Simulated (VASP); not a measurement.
Set up this calculation in VASP 6.6.1, as the native input.

| Property | Result |
| --- | --- |
| Task | relaxation of cell and atoms |
| Functional | PBE |
| Potentials or basis | VASP PAW PBE potentials, release 64 (W_sv, C) |
| Cutoff | 600 eV |
| k mesh | 12 × 12 × 6 |
| Occupations | gaussian, width 0.1 eV |
| Spin | no spin polarisation |
| Dipole correction | no |
| Further INCAR settings | ALGO = Normal; EDIFF = 1e-06; IBRION = 2; EDIFFG = -0.01; NSW = 100; ISIF = 3 |

The structure of WC4 lies in POSCAR:

```
WC4
1.0
    2.9778794599      0.0000000000      0.0000000000
   -1.4889397299      2.5789192616      0.0000000000
    0.0000000000      0.0000000000      6.6557276159
W C
1 4
Direct
    0.3333333333      0.6666666667      0.5000000000
    0.0000000000      0.0000000000      0.0958376115
    0.0000000000      0.0000000000      0.9041623885
    0.0000000000      0.0000000000      0.2943232024
    0.0000000000      0.0000000000      0.7056767976
```

The cell was generated, and may not be a known phase.

The input as run:

INCAR

```
ALGO = Normal
EDIFF = 1E-6
EDIFFG = -0.01
ENCUT = 600
GGA = PE
IBRION = 2
ISIF = 3
ISMEAR = 0
LASPH = True
LCHARG = False
LREAL = False
LWAVE = False
NELM = 80
NSW = 100
PREC = Accurate
SIGMA = 0.1
```

KPOINTS

```
k-points
0
Gamma
  12 12 6
```

Potentials or basis: VASP PAW PBE potentials, release 64 (W_sv, C).

The run is started by

```console
$ cat potpaw_PBE.64/W_sv/POTCAR potpaw_PBE.64/C/POTCAR > POTCAR
$ mpirun -np 1 vasp_std > vasp.out
```

Results of the run:

* Relaxed volume: 10.22 Å³/atom
* Relaxed cell: a = 2.978 Å, b = 2.978 Å, c = 6.654 Å, α = 90.00°, β = 90.00°, γ = 120.00°
* Space group after relaxing (to 0.1 Å): P-6m2 (No. 187)
* Energy gained by relaxing: 0.1 meV/atom
* Ionic steps: 6
* Pressure after relaxing: 0.0 GPa
* Largest force after relaxing: 0.005 eV/Å
* Band gap on the k mesh: zero (bands 15 and 16 overlap by 1.53 eV)

Caveat: spin-orbit coupling is left out, which moves the levels of the heavy elements.

Run time: 2.2 min on 1 thread of AMD EPYC 9R45 96-Core Processor (Zen 5) (shared host), peak memory 0.21 GiB.
